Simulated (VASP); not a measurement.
A run of VASP 6.6.1:

Contents of INCAR:

```
ALGO = Fast ; EDIFF = 1E-6
ENCUT = 520 ; GGA = PE
ISIF = 2 ; ISMEAR = -1
LASPH = T ; LCHARG = T
LELF = T ; LREAL = F
LVHAR = T ; LWAVE = F
NBANDS = 18 ; NELM = 80
PREC = Accurate ; SIGMA = 0.05
```

The input KPOINTS:

```
k-points
0
Gamma
  11 11 5
```

The input POSCAR:

```
Ta
1.0
    2.9003720726      0.0000000000      0.0000000000
   -1.4501860363      2.5117958953      0.0000000000
    0.0000000000      0.0000000000      5.1662740000
Ta
2
Direct
    0.3303170000      0.6724740000      0.2428560000
    0.6626000000      0.3249700000      0.7592610000
```

Potentials or basis: VASP PAW PBE potentials, release 64 (Ta_pv).

Command:

```sh
$ cat potpaw_PBE.64/Ta_pv/POTCAR > POTCAR
$ mpirun -np 1 vasp_std > vasp.out
```

Hardware: 1 thread of AMD EPYC 7R13 Processor (Zen 3), with other jobs on the host.

**Question.** Estimate the wall time of this run.

**Answer.** Run time: 2.7 min on 1 thread of AMD EPYC 7R13 Processor (Zen 3) (shared host), peak memory 0.26 GiB. Counts: scf iterations 13, k points 303.
